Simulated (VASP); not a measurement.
Runs of VASP 6.6.1 on Zr2Si. The structure is that of space group Fm-3m (No. 225), or close to it. The cells are those of the table. 

```tsv
task	cell	k mesh	cutoff (eV)	gap on the mesh (eV)	pressure (GPa)
single point	a = 4.268 Å, angles 60.0°, 3 atoms	6 × 6 × 6	520	none	24.7
relaxation of cell and atoms	relaxed from a = 4.268 Å, angles 60.0°, 3 atoms	6 × 6 × 6	600	none	-0.1
single point	a = 4.509 Å, angles 60.0°, 3 atoms	6 × 6 × 6	520	none	(a)
single point	a = 4.509 Å, angles 60.0°, 3 atoms	12 × 12 × 12	520	none	0.0
relaxation of cell and atoms	relaxed from a = 4.509 Å, angles 60.0°, 3 atoms	12 × 12 × 12	600	none	0.0
```

Alike in all rows: level PBE; potentials or basis VASP PAW PBE potentials, release 64 (Zr_sv, Si); no spin polarisation; smearing gaussian 0.1 eV.

Q: Estimate the missing entries.

A: (a) 0.1.

Caveats: the relaxation stopped at its first step, so nothing moved (some runs).

A k mesh can miss the band edges, and the runs leave out spin-orbit coupling on Zr.

A gap of «none» marks levels without a gap at the run's occupations.

Wall times with 3 atoms in the input: PBE single point (3 runs), 10 to 49 s each; PBE cell relaxation (2 runs), 50 to 79 s each. They ran on one MPI rank of Intel Xeon 6975P-C (Granite Rapids). The times give a sense of scale, and aren't a controlled comparison. The hosts were shared with other jobs, which can slow a run.
